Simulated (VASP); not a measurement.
The system is InSb.

```
In Sb
1.0
     0.00000    3.27951    3.27951
     3.27951    0.00000    3.27951
     3.27951    3.27951    0.00000
In Sb
1 1
Direct
  0.00000 0.00000 0.00000
  0.25000 0.25000 0.25000
```

Base run:

| Item | Value |
| --- | --- |
| Program | VASP 6.6.1 |
| Functional | PBE |
| Potentials or basis | VASP PAW PBE potentials, release 64 (In_d, Sb) |
| Cutoff | 520 eV |
| k mesh | 6 × 6 × 6 |
| Occupations | fermi-dirac, width 0.02 eV |
| Spin | no spin polarisation |

Its results: band gap on the k mesh zero (filled and empty bands touch); pressure 1.4 GPa.

Question: The run is repeated on the same cell with these changes: functional from PBE to r2SCAN; further incar settings from ALGO = Normal; EDIFF = 1e-06; NBANDS = 16 to ALGO = Normal; EDIFF = 1e-07; NBANDS = 16. What comes out?

Answer: Band gap on the k mesh 0.01 eV; pressure 0.0 GPa.

Caveats: semilocal functionals underestimate gaps, and a narrow one can read as zero; spin-orbit coupling is left out, which moves the levels of the heavy elements; the PAW data sets were made with another functional, which shifts forces and pressure a little (at least some runs).

Wall time of the runs with 2 atoms in the input: PBE single point, 13 s; r2SCAN single point, 79 s. They ran on one MPI rank of AMD EPYC 9R45 (Zen 5). Launch command: `mpirun -np 1 vasp_std > vasp.out`. Each time covers all that its run computed. The hosts were shared, so the times are rough.
